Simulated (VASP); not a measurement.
ZrN: single point with PBE+D3(BJ)

ZrN, a slab with vacuum:

```
Zr N
1.0
     5.40733    3.12193    0.00000
    -5.40733    3.12193    0.00000
     0.00000    0.00000   26.11241
Zr N
8 8
Direct
  0.00000 0.33333 0.59435
  0.00210 0.83087 0.60016
  0.49544 0.33124 0.60016
  0.50246 0.83789 0.60016
  0.33378 0.50105 0.70977
  0.33333 0.00000 0.71125
  0.83228 0.49939 0.70977
  0.83394 0.99956 0.70977
  0.17713 0.67091 0.64603
  0.16044 0.15620 0.64603
  0.66667 0.66667 0.64565
  0.66242 0.17289 0.64603
  0.50142 0.83247 0.74422
  0.50086 0.33561 0.74422
  0.99772 0.83192 0.74422
  0.00000 0.33333 0.74294
```

- Program: VASP 6.6.1
- Task: single point
- Functional: PBE
- Dispersion: D3(BJ)
- Potentials or basis: VASP PAW PBE potentials, release 64 (Zr_sv, N)
- Cutoff: 520 eV
- k mesh: 6 × 6 × 1
- Occupations: methfessel-paxton, width 0.1 eV
- Spin: no spin polarisation
- Dipole correction: yes
- Further INCAR settings: ALGO = Normal; EDIFF = 1e-06; NBANDS = 82; NELMDL = -8

```yaml
Largest_force: 0.719 eV/Å
Band_gap_on_the_k_mesh: zero (bands 68 and 69 overlap by 0.08 eV)
Dispersion_energy_per_atom: -0.259 eV
```

Forces on the atoms (eV/Å):
```
Zr   0.000  0.000 -0.719
Zr   0.077  0.078  0.415
Zr   0.029 -0.106  0.415
Zr  -0.106  0.028  0.415
Zr  -0.032 -0.039 -0.260
Zr   0.000  0.000 -0.105
Zr   0.050 -0.008 -0.260
Zr  -0.018  0.047 -0.260
N   -0.296 -0.161  0.047
N    0.008  0.337  0.047
N    0.000  0.000 -0.056
N    0.288 -0.175  0.047
N   -0.045 -0.013  0.029
N    0.034 -0.032  0.029
N    0.011  0.045  0.029
N    0.000  0.000  0.190
```

Levels at points of the mesh, in eV from the Fermi level:
```csv
k point,band 65,band 66,band 67,band 68,band 69,band 70,band 71,band 72
"(0.00, 0.00, 0.00)",-0.86,-0.05,-0.05,-0.02,0.48,0.57,0.57,1.22
"(0.50, 0.00, 0.00)",-0.51,-0.45,-0.31,-0.18,0.03,0.16,0.23,0.28
```

Run time: 42 min on 1 thread of Oxide Virtual Turin-like Processor, with other jobs on the host, peak memory 1.1 GiB.
